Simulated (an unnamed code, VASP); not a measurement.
## Al2Cu: VASP beside the unnamed code

Contents of INCAR:

```
PREC = Accurate
ENCUT = 600
EDIFF = 1E-6
ISMEAR = 0
SIGMA = 0.1
LREAL = F
LASPH = T
NELM = 100
ALGO = Normal
ISIF = 3
LWAVE = F
LCHARG = F
GGA = PS
IBRION = 2
NSW = 45
EDIFFG = -0.04
ISYM = 0
```

The input KPOINTS:

```
regular mesh
0
Gamma
  4 5 5
```

File POSCAR:

```
Al2Cu
1.0
    6.1458224921      0.1589757419      0.7305229538
    0.2506922306      4.7062339808      0.3024696367
    0.6732175357      0.2980706994      4.5422085201
Al Cu
6 3
Direct
    0.2597919766      0.0420857391      0.3837893850
    0.7312684475      0.8509668091      0.2497554025
    0.6065758342      0.4142112892      0.0412413954
    0.4874267513      0.9683171380      0.8043490165
    0.1597412384      0.6100067865      0.1126335629
    0.8407883869      0.2905339960      0.4969653440
    0.9347835916      0.7328274768      0.6998816252
    0.0501371406      0.1725838219      0.9276891479
    0.3729401107      0.5013524585      0.5732827781
```

Input for the unnamed code:

```yaml
crystal:
  lattice:
    - [6.1458224921, 0.1589757419, 0.7305229538]
    - [0.2506922306, 4.7062339808, 0.3024696367]
    - [0.6732175357, 0.2980706994, 4.5422085201]
  atoms:
    - { symbol: Al, position: [0.2597919766, 0.0420857391, 0.383789385] }
    - { symbol: Al, position: [0.7312684475, 0.8509668091, 0.2497554025] }
    - { symbol: Al, position: [0.6065758342, 0.4142112892, 0.0412413954] }
    - { symbol: Al, position: [0.4874267513, 0.968317138, 0.8043490165] }
    - { symbol: Al, position: [0.1597412384, 0.6100067865, 0.1126335629] }
    - { symbol: Al, position: [0.8407883869, 0.290533996, 0.496965344] }
    - { symbol: Cu, position: [0.9347835916, 0.7328274768, 0.6998816252] }
    - { symbol: Cu, position: [0.0501371406, 0.1725838219, 0.9276891479] }
    - { symbol: Cu, position: [0.3729401107, 0.5013524585, 0.5732827781] }
  symmetry: { detect: false }
basis:
  ecutwfc: 420
kpoints:
  mp_grid: { grid: [4, 5, 5] }
hamiltonian:
  xc: pbesol
scf:
  occupations: { method: gaussian, width: 0.1 }
  lower_state_search: "off"
output:
  forces: true
  stress: true
  eigenvalues: true
relax:
  adjacent_minimum: "off"
  f_tol: 0.04
  max_steps: 25
  cell: { stress_tol: 0.3 }
```

Alike in both runs: task relaxation of cell and atoms; functional PBEsol; k mesh 4 × 5 × 5; occupations gaussian, width 0.1 eV; no spin polarisation.

|  | VASP | unnamed code |
| --- | --- | --- |
| version | VASP 6.6.1 | unnamed code |
| potentials or method | VASP PAW PBE potentials, release 64 (Al, Cu) | scalar-relativistic, plane waves, PAW |
| plane-wave cutoff (eV) | 600 | 420 |
| valence electrons in the cell | 51 | 75 |

VASP gave:

| Property | Result |
| --- | --- |
| gap on the k mesh at the Fermi level, each at its own relaxed structure (eV) | none |
| relaxed volume (Å³/atom) | 14.28 |
| relaxed length of the cell vector where the two differ most in proportion (Å) | 6.030 |

**Question.** Which values does the unnamed code return?

**Answer.** gap on the k mesh at the Fermi level, each at its own relaxed structure (eV): none; relaxed volume (Å³/atom): 14.25; relaxed length of the cell vector where the two differ most in proportion (Å): 6.022.

VASP's potentials were made for PBE, not for PBEsol. A gap of «none» marks a metal or a gap that the smearing closes. VASP's potentials hold 51 valence electrons a cell and the unnamed code's 75, so a difference there can come from the potentials and not from the codes.

How long it took:

- unnamed code: 284 s of wall time on 2 threads of an Intel Xeon at 2.5 GHz (Skylake/Cascade Lake), started by `dft run input.yaml --threads 2 --pin off --max-ram 5120MiB --backend cpu --events-out ev --progress --plain --runs-dir out`.

Each run was timed once on a shared host, so it is rough. The unnamed code's time covers its whole relaxation, of 9 steps. The unnamed code was a development build.
